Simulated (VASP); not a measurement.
# Co3Sn2 (P-6m2) in VASP: a series of runs

Runs on Co3Sn2. Level: PBEsol. Tasks: single point, relaxation of cell and atoms.

Program: VASP 6.6.1. These are calculated values, not measurements. Logs are shortened: lines on timing, memory, paths and dates and some standing lists are left out, and cuts for length are marked.

**1. The cell of the first run**

The structure is hexagonal, space group P-6m2 (No. 187). Conventional cell: a = 4.107 Å, b = 4.107 Å, c = 4.928 Å, α = 90.00°, β = 90.00°, γ = 120.00°. Within 3.2 Å of Co (site symmetry 3m) lie 5 Co at 2.43 to 2.68 Å and 6 Sn at 2.66 to 2.68 Å. Co (site symmetry -6m2) has 5 Sn at 2.37 to 2.46 Å and 6 Co at 2.68 Å within 3.1 Å. Sn (site symmetry -6m2) has 8 Co at 2.46 to 2.66 Å and 6 Sn at 3.42 Å within 3.5 Å. Sn (site symmetry -6m2) has 9 Co at 2.37 to 2.68 Å within 3.1 Å.

**2. Single point, PBEsol**

INCAR reads:

```
SYSTEM = Co3Sn2
ALGO     = Fast           ! electronic algorithm
EDIFF    = 1E-6           ! SCF threshold, eV
ENCUT    = 520            ! plane-wave cutoff, eV
GGA      = PS             ! functional
ISIF     = 2              ! what is computed and relaxed
ISMEAR   = 0              ! smearing method
LASPH    = .TRUE.         ! aspherical terms in the spheres
LCHARG   = .TRUE.         ! write CHGCAR
LELF     = .TRUE.         ! ELF
LREAL    = .FALSE.        ! projectors in reciprocal space
LVHAR    = .TRUE.       
LWAVE    = .FALSE.        ! write WAVECAR
NBANDS   = 36             ! bands
NELM     = 80             ! most SCF steps
PREC     = Accurate       ! precision mode
SIGMA    = 0.1            ! smearing width, eV
```

KPOINTS reads:

```
k-points
0
G
  12 12 8
  0 0 0
```

POSCAR reads:

```
Co3Sn2
1.0
    4.1072349734      0.0000000000      0.0000000000
   -2.0536174867      3.5569698262      0.0000000000
    0.0000000000      0.0000000000      4.9279655845
Co Sn
3 2
Direct
    0.0000000000      0.0000000000      0.7463570000
    0.0000000000      0.0000000000      0.2536430000
    0.6666666667      0.3333333333      0.0000000000
    0.6666666667      0.3333333333      0.5000000000
    0.3333333333      0.6666666667      0.0000000000
```

Potentials or basis: VASP PAW PBE potentials, release 64 (Co, Sn_d).

Launch:

```console
$ cat potpaw_PBE.64/Co/POTCAR potpaw_PBE.64/Sn_d/POTCAR > POTCAR
$ mpirun -np 1 vasp_std > vasp.out
```

OUTCAR:

```text
SYSTEM = Co3Sn2
   EDIFF = 1E-6
   ENCUT = 520
   GGA = PS
   ISIF = 2
   ISMEAR = 0
   LASPH = .TRUE.
   LREAL = .FALSE.
   NELM = 80
   PREC = Accurate

 ion  position               nearest neighbor table
   1  0.000  0.000  0.746-   2 2.43   2 2.50   4 2.66   4 2.66   4 2.66   5 2.68   3 2.68   3 2.68
                             5 2.68   3 2.68   5 2.68
   2  0.000  0.000  0.254-   1 2.43   1 2.50   4 2.66   4 2.66   4 2.66   3 2.68   5 2.68   3 2.68
                             5 2.68   3 2.68   5 2.68
   3  0.667  0.333  0.000-   5 2.37   5 2.37   5 2.37   4 2.46   4 2.46   1 2.68   2 2.68   1 2.68
                             2 2.68   1 2.68   2 2.68
   4  0.667  0.333  0.500-   3 2.46   3 2.46   1 2.66   2 2.66   1 2.66   2 2.66   1 2.66   2 2.66
                             5 3.42   5 3.42   5 3.42   5 3.42   5 3.42   5 3.42
   5  0.333  0.667  0.000-   3 2.37   3 2.37   3 2.37   1 2.68   2 2.68   2 2.68   1 2.68   2 2.68
                             1 2.68   4 3.42   4 3.42   4 3.42   4 3.42   4 3.42   4 3.42

  LATTYP: Found a hexagonal cell.
 ALAT       =     4.1072349734
 C/A-ratio  =     1.1998255801

  Lattice vectors:

 A1 = (   4.1072349734,   0.0000000000,   0.0000000000)
 A2 = (  -2.0536174867,   3.5569698262,   0.0000000000)
 A3 = (   0.0000000000,   0.0000000000,   4.9279655845)

Analysis of symmetry for initial positions (statically):
=====================================================================
 Subroutine PRICEL returns:
 Original cell was already a primitive cell.

 Routine SETGRP: Setting up the symmetry group for a
 hexagonal supercell.

 Subroutine GETGRP returns: Found 12 space group operations
 (whereof 12 operations were pure point group operations)
 out of a pool of 24 trial point group operations.

The static configuration has the point symmetry D_3h.

Analysis of symmetry for dynamics (positions and initial velocities):
=====================================================================
 Subroutine PRICEL returns:
 Original cell was already a primitive cell.

 Routine SETGRP: Setting up the symmetry group for a
 hexagonal supercell.

 Subroutine GETGRP returns: Found 12 space group operations
 (whereof 12 operations were pure point group operations)
 out of a pool of 24 trial point group operations.

The dynamic configuration has the point symmetry D_3h.

 Subroutine INISYM returns: Found 12 space group operations
 (whereof 12 operations are pure point group operations),
 and found     1 'primitive' translations

----------------------------------------------------------------------------------------

                                     Primitive cell

  volume of cell :      71.9942

  direct lattice vectors                    reciprocal lattice vectors
     4.107234973  0.000000000  0.000000000     0.243472800  0.140569087  0.000000000
    -2.053617487  3.556969826  0.000000000     0.000000000  0.281138173  0.000000000
     0.000000000  0.000000000  4.927965584     0.000000000  0.000000000  0.202923495

  length of vectors
     4.107234973  4.107234973  4.927965584     0.281138173  0.281138173  0.202923495

  position of ions in fractional coordinates (direct lattice)
     0.000000000  0.000000000  0.746357000
     0.000000000  0.000000000  0.253643000
     0.666666667  0.333333333  0.000000000
     0.666666667  0.333333333  0.500000000
     0.333333333  0.666666667  0.000000000

  ion indices of the primitive-cell ions
   primitive index   ion index
                 1           1
                 2           2
                 3           3
                 4           4
                 5           5

----------------------------------------------------------------------------------------

 KPOINTS: k-points

Automatic generation of k-mesh.
 Grid dimensions read from file:
 generate k-points for:   12   12    8

 Generating k-lattice:

  Cartesian coordinates                     Fractional coordinates (reciprocal lattice)
     0.020289400  0.011714091  0.000000000     0.083333333  0.000000000  0.000000000
     0.000000000  0.023428181  0.000000000     0.000000000  0.083333333  0.000000000
     0.000000000  0.000000000  0.025365437     0.000000000  0.000000000  0.125000000

  Length of vectors
     0.023428181  0.023428181  0.025365437

  Shift w.r.t. Gamma in fractional coordinates (k-lattice)
     0.000000000  0.000000000  0.000000000

 Subroutine IBZKPT returns following result:
 ===========================================

 Found     95 irreducible k-points:

 Following reciprocal coordinates:
            Coordinates               Weight
  0.000000  0.000000  0.000000      1.000000
  0.083333 -0.000000  0.000000      6.000000
  0.166667 -0.000000  0.000000      6.000000
  0.250000  0.000000  0.000000      6.000000
  0.333333 -0.000000  0.000000      6.000000
  0.416667  0.000000  0.000000      6.000000
[... 16 lines left out ...]
  0.250000  0.000000  0.125000     12.000000
[... 35 lines left out ...]
   ISMEAR =     0;   SIGMA  =   0.10  broadening in eV -4-tet -1-fermi 0-gaus
   EFERMI_NEDOS =   21; number of points for ismear=-14 and -15
   IALGO  =     68    algorithm
   IMIX   =      4    mixing-type and parameters
     AMIX     =   0.40;   BMIX     =  1.00
     AMIX_MAG =   1.60;   BMIX_MAG =  1.00
  volume/ion in A,a.u.               =      14.40        97.17
  Fermi-wavevector in a.u.,A,eV,Ry     =   1.496568  2.828104 30.473203  2.239717
  Thomas-Fermi vector in A             =   2.608568
   LORBIT       =      0    0 simple, 1 ext, 2 COOP (PROOUT), +10 PAW based schemes
   GGA     = PS    functional components
   LHFCALC =     F    Hartree Fock is set to
   AEXX    =    0.0000 exact exchange contribution
   IVDW    =     0    specifies the selected vdW correction
   LEPSILON=     F    determine dielectric tensor
   LRPA    =     F    only Hartree local field effects (RPA)
 non-spin polarized calculation
 RMM-DIIS sequential band-by-band and
 Gauss-broadening in eV      SIGMA  =   0.10
  energy-cutoff  :      520.00
  volume of cell :       71.99
 maximum number of plane-waves:      1962
 NGX is ok and might be reduce to    32
   NGX = 15   NGY = 15   NGZ = 19

 number of electron      54.9999988 magnetization

 Free energy of the ion-electron system (eV)
  ---------------------------------------------------
  ext. energy  EPLUGINS =         0.00000000
  ---------------------------------------------------
  free energy    TOTEN  =       -31.49698065 eV

  energy without entropy =      -31.45448380  energy(sigma->0) =      -31.47573222

 E-fermi :  10.7737     XC(G=0): -12.6688

 val. band max:       10.7728470652   @ k =   0.2500   0.0833   0.0000
 cond. band min:      10.7743600652   @ k =   0.4167   0.0000   0.5000
 fundamental gap:      0.0015130000
 Fermi energy:        10.7737081909

 k-point     1 :       0.0000    0.0000    0.0000
  band No.  band energies     occupation
      1     -10.3158      2.00000
      2     -10.2722      2.00000
      3     -10.2722      2.00000
      4     -10.2116      2.00000
      5     -10.2116      2.00000
      6     -10.1393      2.00000
[... 28 lines left out ...]
     35      16.7005      0.00000
     36      17.6928      0.00000

 k-point     2 :       0.0833   -0.0000    0.0000
  band No.  band energies     occupation
      1     -10.3145      2.00000
      2     -10.2732      2.00000
      3     -10.2715      2.00000
      4     -10.2145      2.00000
      5     -10.2107      2.00000
      6     -10.1373      2.00000
[... 28 lines left out ...]
     35      17.1111      0.00000
     36      17.5956      0.00000

 k-point     3 :       0.1667   -0.0000    0.0000
  band No.  band energies     occupation
      1     -10.3112      2.00000
      2     -10.2758      2.00000
      3     -10.2698      2.00000
      4     -10.2220      2.00000
      5     -10.2082      2.00000
      6     -10.1326      2.00000
[... 28 lines left out ...]
     35      17.0818      0.00000
     36      18.0520      0.00000
[... 742 lines left out ...]
 k-point    23 :       0.2500    0.0000    0.1250
  band No.  band energies     occupation
      1     -10.3056      2.00000
      2     -10.2768      2.00000
      3     -10.2686      2.00000
      4     -10.2308      2.00000
      5     -10.2060      2.00000
      6     -10.1237      2.00000
[... 28 lines left out ...]
     35      17.3354      0.00000
     36      18.4265      0.00000

 k-point    24 :       0.3333   -0.0000    0.1250
  band No.  band energies     occupation
      1     -10.3014      2.00000
      2     -10.2794      2.00000
      3     -10.2690      2.00000
      4     -10.2380      2.00000
      5     -10.2023      2.00000
      6     -10.1190      2.00000
[... 28 lines left out ...]
     35      17.1059      0.00000
     36      19.0832      0.00000

 [... further k-points ...]

------------------------ aborting loop because EDIFF is reached ----------------------------------------

  FORCE on cell =-STRESS in cart. coord.  units (eV):
  Direction    XX          YY          ZZ          XY          YZ          ZX
  --------------------------------------------------------------------------------------
  -------------------------------------------------------------------------------------
  Total        1.6955909      1.6955909      3.5852055      0.0000000     -0.0000000     -0.0000000
  in kB       37.7341242     37.7341242     79.7861015      0.0000000     -0.0000000     -0.0000000
  external PRESSURE =      51.7514499 kB  Pullay stress =       0.0000000 kB

 VOLUME and BASIS-vectors are now :
 -----------------------------------------------------------------------------
  energy-cutoff  :      520.00
  volume of cell :       71.99
      direct lattice vectors                 reciprocal lattice vectors
     4.107234973  0.000000000  0.000000000     0.243472800  0.140569087  0.000000000
    -2.053617487  3.556969826  0.000000000     0.000000000  0.281138173  0.000000000
     0.000000000  0.000000000  4.927965584     0.000000000  0.000000000  0.202923495

 POSITION                                       TOTAL-FORCE (eV/Angst)
 -----------------------------------------------------------------------------------
      0.00000      0.00000      3.67802         0.000000     -0.000000      0.205993
      0.00000      0.00000      1.24994         0.000000     -0.000000     -0.205993
      2.05362      1.18566      0.00000         0.000000     -0.000000      0.000000
      2.05362      1.18566      2.46398         0.000000     -0.000000      0.000000
     -0.00000      2.37131      0.00000        -0.000000      0.000000      0.000000
 -----------------------------------------------------------------------------------
    total drift:                               -0.000004      0.000002     -0.000000

  FREE ENERGIE OF THE ION-ELECTRON SYSTEM (eV)
  ---------------------------------------------------
  free  energy   TOTEN  =       -31.4969806479 eV

  energy  without entropy=      -31.4544837954  energy(sigma->0) =      -31.47573222
```

It took 6.5 min on 1 thread of Intel Xeon 8259CL, shared host; peak memory 0.34 GiB.

Results:

| Quantity | Value |
| --- | --- |
| Free energy | -31.4970 eV |
| Pressure | 5.2 GPa |
| Largest force | 0.206 eV/Å |
| Band gap on the k mesh | zero (an odd number of electrons rules out a gap without spin polarisation) |

Forces on the atoms (eV/Å):
```
Co   0.000  0.000  0.206
Co   0.000  0.000 -0.206
Co   0.000  0.000  0.000
Sn   0.000  0.000  0.000
Sn   0.000  0.000  0.000
```

Caveat: the cell stands under pressure; the PAW data sets were made with another functional, which shifts forces and pressure a little; spin-orbit coupling is left out, which moves the levels of the heavy elements; the run has no spin polarisation.

**3. Single point, PBEsol, collinear spin, ferromagnetic start**

This run uses another cell than the first one, of 15.65 Å³/atom.

INCAR reads:

```
PREC = Accurate
ENCUT = 520
EDIFF = 1E-7
ISMEAR = 0
SIGMA = 0.1
LREAL = False
LASPH = True
NELM = 150
ALGO = Fast
ISIF = 2
LWAVE = False
LCHARG = False
ISPIN = 2
MAGMOM = 1.25 1.25 0.55 0 0
LORBIT = 11
LMAXMIX = 4
GGA = PS
NBANDS = 40
```

KPOINTS reads:

```
Automatic mesh
0
Gamma
  12 12 10
```

POSCAR, as its differences from that of step 2:

```diff
@@ -2,5 +2,5 @@
 1.0
-    4.1072349734      0.0000000000      0.0000000000
-   -2.0536174867      3.5569698262      0.0000000000
-    0.0000000000      0.0000000000      4.9279655845
+    4.2229921449      0.0000000000      0.0000000000
+   -2.1114960725      3.6572184775      0.0000000000
+    0.0000000000      0.0000000000      5.0668540000
 Co Sn
```

Potentials or basis: VASP PAW PBE potentials, release 64 (Co, Sn_d).

Launch:

```console
$ cat potpaw_PBE.64/Co/POTCAR potpaw_PBE.64/Sn_d/POTCAR > POTCAR
$ mpirun -np 1 vasp_std > vasp.out
```

Wall time 14 min (1 thread of Oxide Virtual Turin-like, shared host); peak memory 0.55 GiB.

Results (log left out):

```yaml
Free_energy: -31.6099 eV
Pressure: -6.0 GPa
Largest_force: 0.004 eV/Å
Net_moment: 2.53 μB per cell
Site_moments: Co +1.11, +0.48 (each value once); Sn -0.05 μB
Valence_electrons_inside_the_program's_atomic_spheres: Co 8.13, 8.45 (each value once); Sn 12.38, 12.51
```

Forces in eV/Å, atoms in the order of the input:
```
Co   0.000  0.000  0.004
Co   0.000  0.000 -0.004
Co   0.000  0.000  0.000
Sn   0.000  0.000  0.000
Sn   0.000  0.000  0.000
```

Stress tensor (GPa, compression positive):
```
-5.94  0.00  0.00
 0.00 -5.94  0.00
 0.00  0.00 -6.07
```

Levels at points of the mesh, in eV from the Fermi level:
Spin up:
```
           k point  band 27  band 28  band 29  band 30  band 31  band 32
(0.00, 0.00, 0.00)    -0.43     0.45     2.13     2.13     3.23     3.50
(0.50, 0.00, 0.00)    -0.93    -0.89    -0.69    -0.23     1.26     2.47
(0.00, 0.00, 0.50)    -0.79     1.92     3.05     3.42     3.42     3.70
(0.50, 0.00, 0.50)    -0.96    -0.70    -0.49     0.61     1.85     2.51
```
Spin down:
| k point | band 25 | band 26 | band 27 | band 28 | band 29 | band 30 |
| --- | --- | --- | --- | --- | --- | --- |
| (0.00, 0.00, 0.00) | -0.06 | 0.49 | 0.49 | 1.36 | 2.39 | 2.39 |
| (0.50, 0.00, 0.00) | -0.27 | -0.23 | -0.15 | 0.26 | 0.43 | 0.52 |
| (0.00, 0.00, 0.50) | -0.01 | 0.01 | 0.01 | 1.95 | 3.15 | 3.67 |
| (0.50, 0.00, 0.50) | -0.35 | -0.27 | -0.11 | 0.22 | 0.25 | 1.35 |

Caveat: the cell stands under tension; the PAW data sets were made with another functional, which shifts forces and pressure a little; spin-orbit coupling is left out, which moves the levels of the heavy elements.

**4. Relaxation of cell and atoms, PBEsol, collinear spin, ferromagnetic start**

This run uses another cell than the first one, of 15.65 Å³/atom.

INCAR reads:

```
ALGO = Fast ; EDIFF = 1E-6
EDIFFG = -0.01 ; ENCUT = 600
GGA = PS ; IBRION = 2
ISIF = 3 ; ISMEAR = 0
ISPIN = 2 ; LASPH = True
LCHARG = False ; LMAXMIX = 4
LORBIT = 11 ; LREAL = False
LWAVE = False ; MAGMOM = 1.25 1.25 0.55 0 0
NELM = 150 ; NSW = 80
PREC = Accurate ; SIGMA = 0.1
```

KPOINTS reads:

```
k-points
0
Gamma
  6 6 6
```

POSCAR is that of step 3.

Launch:

```console
$ cat potpaw_PBE.64/Co/POTCAR potpaw_PBE.64/Sn_d/POTCAR > POTCAR
$ mpirun -np 1 vasp_std > vasp.out
```

Run time: 26 min. Hardware: 1 thread of Oxide Virtual Turin-like, shared host; peak memory 0.32 GiB.

It converged, with:

- Free energy: -31.6695 eV
- Relaxed volume: 14.98 Å³/atom
- Relaxed cell: a = 4.162 Å, b = 4.162 Å, c = 4.994 Å, α = 90.00°, β = 90.00°, γ = 120.00°
- Space group after relaxing (to 0.1 Å): P-6m2 (No. 187)
- Energy gained by relaxing: 12.0 meV/atom
- Ionic steps: 6
- Pressure after relaxing: 0.1 GPa
- Largest force after relaxing: 0.007 eV/Å
- Net moment: 2.36 μB per cell
- Site moments: Co +1.02, +0.46 (each value once); Sn -0.05 μB
- Valence electrons inside the program's atomic spheres: Co 8.21, 8.54 (each value once); Sn 12.44, 12.58

Forces in eV/Å, atoms in the order of the input:
```
Co   0.000  0.000 -0.007
Co   0.000  0.000  0.007
Co   0.000  0.000  0.000
Sn   0.000  0.000  0.000
Sn   0.000  0.000  0.000
```

Step by step:
| step | energy change (eV) | largest force (eV/Å) | pressure (GPa) | volume (Å³) |
| --- | --- | --- | --- | --- |
| 1 | 0.0000 | 0.0126 | -5.64 | 78.25 |
| 2 | -0.0097 | 0.0452 | 6.12 | 72.18 |
| 3 | -0.0601 | 0.0196 | -0.07 | 74.97 |
| 4 | -0.0601 | 0.0206 | 0.05 | 74.91 |
| 5 | -0.0602 | 0.0104 | 0.08 | 74.90 |
| 6 | -0.0602 | 0.0068 | 0.06 | 74.90 |

Final structure:
```
Co Sn
1.0
     4.16159    0.00000    0.00000
    -2.08080    3.60404    0.00000
     0.00000    0.00000    4.99391
Co Sn
3 2
Direct
  0.00000 0.00000 0.74617
  0.00000 0.00000 0.25383
  0.66667 0.33333 0.00000
  0.66667 0.33333 0.50000
  0.33333 0.66667 0.00000
```

Levels at points of the mesh, in eV from the Fermi level:
Spin up:
```tsv
k point	band 26	band 27	band 28	band 29	band 30	band 31	band 32	band 33
(0.00, 0.00, 0.00)	-0.59	-0.40	0.60	2.27	2.27	3.45	3.71	3.71
(0.50, 0.00, 0.00)	-0.96	-0.92	-0.83	-0.65	-0.16	1.50	2.65	3.74
(0.00, 0.00, 0.50)	-0.77	-0.77	2.14	3.39	3.61	3.61	3.93	3.93
(0.50, 0.00, 0.50)	-1.01	-0.92	-0.66	-0.46	0.71	1.98	2.71	3.55
```
Spin down:
```
           k point  band 23  band 24  band 25  band 26  band 27  band 28  band 29  band 30  band 31  band 32
(0.00, 0.00, 0.00)    -0.11    -0.09    -0.09     0.49     0.49     1.42     2.51     2.51     3.47     4.04
(0.50, 0.00, 0.00)    -0.67    -0.41    -0.31    -0.27    -0.17     0.24     0.41     0.53     1.98     3.06
(0.00, 0.00, 0.50)    -0.76    -0.03    -0.03    -0.02    -0.02     2.17     3.48     3.85     3.85     4.24
(0.50, 0.00, 0.50)    -0.90    -0.75    -0.40    -0.30    -0.14     0.21     0.24     1.40     2.42     3.01
```

Caveat: the PAW data sets were made with another functional, which shifts forces and pressure a little; spin-orbit coupling is left out, which moves the levels of the heavy elements.

**5. Overview**

| task | spin | cell | k mesh | cutoff (eV) | gap on the mesh (eV) | pressure (GPa) | moment (μB) | largest force (eV/Å) |
| --- | --- | --- | --- | --- | --- | --- | --- | --- |
| single point | off | a = 4.107, b = 4.107, c = 4.928 Å, angles 90.0, 90.0, 120.0°, 5 atoms | 12 × 12 × 8 | 520 | none | 5.2 | - | 0.21 |
| single point | collinear, ferromagnetic start | a = 4.223, b = 4.223, c = 5.067 Å, angles 90.0, 90.0, 120.0°, 5 atoms | 12 × 12 × 10 | 520 | none | -6.0 | 2.53 | - |
| relaxation of cell and atoms | collinear, ferromagnetic start | relaxed from a = 4.223, b = 4.223, c = 5.067 Å, angles 90.0, 90.0, 120.0°, 5 atoms | 6 × 6 × 6 | 600 | none | 0.1 | 2.36 | 0.01 |

Alike in all rows: level PBEsol; potentials or basis VASP PAW PBE potentials, release 64 (Co, Sn_d); smearing gaussian 0.1 eV.

Caveats: the PAW data sets were made with another functional, which shifts forces and pressure a little; spin-orbit coupling is left out, which moves the levels of the heavy elements; the cell stands under pressure (at least some runs); the cell stands under tension (at least some runs).

Absolute energies hang on the potentials; compare differences alone.
